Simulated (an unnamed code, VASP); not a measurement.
Al16HO24: VASP beside the unnamed code

```
CELL_PARAMETERS angstrom
-4.79760 -2.76990 4.46271
4.79760 -2.76990 4.46271
0.00000 5.53979 4.46271
ATOMIC_POSITIONS crystal
Al 0.99909 0.99976 0.99639
Al 0.49997 0.49827 0.99693
Al 0.50256 0.00228 0.50044
Al 0.99851 0.49880 0.49782
Al 0.50072 0.49757 0.49912
Al 0.99780 0.00099 0.49862
Al 0.00079 0.50050 0.99859
Al 0.50126 0.00052 0.99564
Al 0.69398 0.69378 0.69277
Al 0.19404 0.19465 0.69184
Al 0.19616 0.69588 0.19404
Al 0.69490 0.19373 0.19190
Al 0.30631 0.30663 0.30280
Al 0.80691 0.80464 0.30413
Al 0.80705 0.30683 0.80492
Al 0.30488 0.80602 0.80478
O 0.41728 0.55074 0.24874
O 0.91689 0.05967 0.24970
O 0.91499 0.55909 0.75036
O 0.41617 0.06071 0.74903
O 0.44257 0.74701 0.58602
O 0.93959 0.24840 0.58270
O 0.94112 0.74816 0.08215
O 0.44099 0.24559 0.08214
O 0.74580 0.58402 0.43884
O 0.24726 0.08788 0.44044
O 0.24842 0.58401 0.93894
O 0.74867 0.08460 0.93745
O 0.25184 0.41663 0.55777
O 0.75118 0.91591 0.55877
O 0.75254 0.41474 0.05718
O 0.25087 0.91698 0.04886
O 0.56094 0.25089 0.41404
O 0.05100 0.75060 0.41513
O 0.05934 0.25228 0.91284
O 0.55990 0.75162 0.91474
O 0.58483 0.43936 0.74653
O 0.08429 0.94077 0.74369
O 0.08431 0.44083 0.24628
O 0.58817 0.94234 0.24511
H 0.33387 0.83357 0.33157
```

Alike in both runs: functional PBE; k mesh 3 × 3 × 3; occupations gaussian, width 0.05 eV; collinear spin.

The unnamed code relaxed the structure, and its values are those at the end. VASP's run is a single point on that final structure, the one shown.

|  | VASP | unnamed code |
| --- | --- | --- |
| version | VASP 6.6.1 | unnamed code |
| potentials or method | VASP PAW PBE potentials, release 64 (Al, O, H) | scalar-relativistic, plane waves, PAW |
| plane-wave cutoff (eV) | 520 | 420 |
| valence electrons in the cell | 193 | 193 |

```csv
,VASP,unnamed code,unnamed code less VASP
rms of the force components (eV/Å),0.007,0.005,-0.0025
net moment per atom (μB),0.02,0.02,0.000
size of the moment on the site where the two differ most (μB),0.35,0.53,+0.187
```

Site moments also hang on the region over which each program counts them.

How long it took:

- unnamed code: 155 s of wall time on 4 threads of an Arm Neoverse V2, started by `dft run input.yaml --threads 4 --pin off --max-ram 10240MiB --backend cpu --events-out ev --progress --plain --runs-dir out`.

Each run was timed once on a shared host, so it is rough. The unnamed code's time covers its whole relaxation, of 5 steps. The unnamed code was a development build. These times show the scale of the cost.
